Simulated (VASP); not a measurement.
Here is a VASP 6.6.1 calculation.

The input INCAR:

```
SYSTEM = AlCu5
PREC     = Accurate       ! precision mode
ENCUT    = 600            ! plane-wave cutoff, eV
EDIFF    = 1E-6           ! SCF threshold, eV
ISMEAR   = 0              ! smearing method
SIGMA    = 0.1            ! smearing width, eV
LREAL    = .FALSE.        ! projectors in reciprocal space
LASPH    = .TRUE.         ! aspherical terms in the spheres
NELM     = 80             ! most SCF steps
ALGO     = Fast           ! electronic algorithm
ISIF     = 3              ! what is computed and relaxed
LWAVE    = .FALSE.        ! write WAVECAR
LCHARG   = .FALSE.        ! write CHGCAR
GGA      = PE             ! functional
IBRION   = 2              ! ionic algorithm
NSW      = 100            ! ionic steps
EDIFFG   = -0.01          ! ionic threshold
```

File KPOINTS:

```
Automatic mesh
0
G
  12 12 10
  0 0 0
```

POSCAR

```
AlCu5
1.0
    4.4897392000      0.0000000000      0.0000000000
   -2.2448696000      3.8882282000      0.0000000000
    0.0000000000      0.0000000000      4.2340630000
Al Cu
1 5
Direct
    0.0000000000      0.0000000000      0.5000000000
    0.6658680000      0.0000000000      0.0000000000
    0.0000000000      0.6658680000      0.0000000000
    0.3341320000      0.3341320000      0.0000000000
    0.3333333000      0.6666667000      0.5000000000
    0.6666667000      0.3333333000      0.5000000000
```

Potentials or basis: VASP PAW PBE potentials, release 64 (Al, Cu).

The run is started by

```bash
$ cat potpaw_PBE.64/Al/POTCAR potpaw_PBE.64/Cu/POTCAR > POTCAR
$ mpirun -np 1 vasp_std > vasp.out
```

Q: Predict the band gap on the k mesh.

A: Zero (bands 29 and 30 overlap by 4.28 eV).

Q: What does it give for the relaxed cell?

A: a = 4.495 Å, b = 4.495 Å, c = 4.240 Å, α = 90.00°, β = 90.00°, γ = 120.00°.

Final structure:
```xyz
6
Lattice="4.4954 0.0000 0.0000 -2.2477 3.8931 0.0000 0.0000 0.0000 4.2403" Properties=species:S:1:pos:R:3 pbc="T T T"
Al    0.0000    0.0000    2.1202
Cu    2.9936    0.0000    0.0000
Cu    2.9986    2.5925    4.2403
Cu    0.7509    1.3006    0.0000
Cu    0.0000    2.5954    2.1202
Cu    2.2477    1.2977    2.1202
```

Cost: the PBE cell relaxation behind this (6 atoms in its input) needed 11 min of wall time on one MPI rank of Intel Xeon Platinum 8488C (Sapphire Rapids). The host was shared with other jobs, which can slow a run.
